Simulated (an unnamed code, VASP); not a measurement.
# ZnAu: VASP beside the unnamed code

```xyz
8
Lattice="5.0879 0.0000 0.0000 0.0000 5.0879 0.0000 0.0000 0.0000 5.0879" Properties=species:S:1:pos:R:3 pbc="T T T"
Zn    0.7824    0.7824    0.7824
Zn    1.7616    4.3056    3.3264
Zn    3.3264    1.7616    4.3056
Zn    4.3056    3.3264    1.7616
Au    4.3178    4.3178    4.3178
Au    3.3141    0.7702    1.7738
Au    1.7738    3.3141    0.7702
Au    0.7702    1.7738    3.3141
```

Alike in both runs: functional PBE; k mesh 8 × 8 × 8; occupations gaussian, width 0.1 eV; no spin polarisation.

The unnamed code relaxed the structure, and its values are those at the end. VASP's run is a single point on that final structure, the one shown.

|  | VASP | unnamed code |
| --- | --- | --- |
| version | VASP 6.6.1 | unnamed code |
| potentials or method | VASP PAW PBE potentials, release 64 (Zn, Au) | scalar-relativistic, plane waves, PAW |
| plane-wave cutoff (eV) | 520 | 420 |
| valence electrons in the cell | 92 | 124 |

```csv
,VASP,unnamed code,unnamed code less VASP
gap on the k mesh at the Fermi level (eV),none,none,-
pressure (GPa),0.1,0.0,-0.18
rms of the force components (eV/Å),0.004,0.003,-0.0013
```

A gap of «none» marks a metal or a gap that the smearing closes. VASP's potentials hold 92 valence electrons a cell and the unnamed code's 124, so a difference there can come from the potentials and not from the codes.

Spin-orbit coupling is off throughout.

How long it took:

|  | VASP | unnamed code |
| --- | --- | --- |
| wall time | not given | 108 s |
| run on | 1 core | 1 thread |
| processor | virtual AMD Turin | Intel Xeon 6975P-C (Granite Rapids) |
| launch command | `mpirun -np 1 vasp_std > vasp.out` | `dft run input.yaml --threads 1 --pin off --max-ram 2560MiB --backend cpu --events-out ev --progress --plain --runs-dir out` |

Each time is that of a single run on a host shared with other jobs, which can slow it. The unnamed code's time covers its whole relaxation, of 4 steps. The unnamed code was a development build.
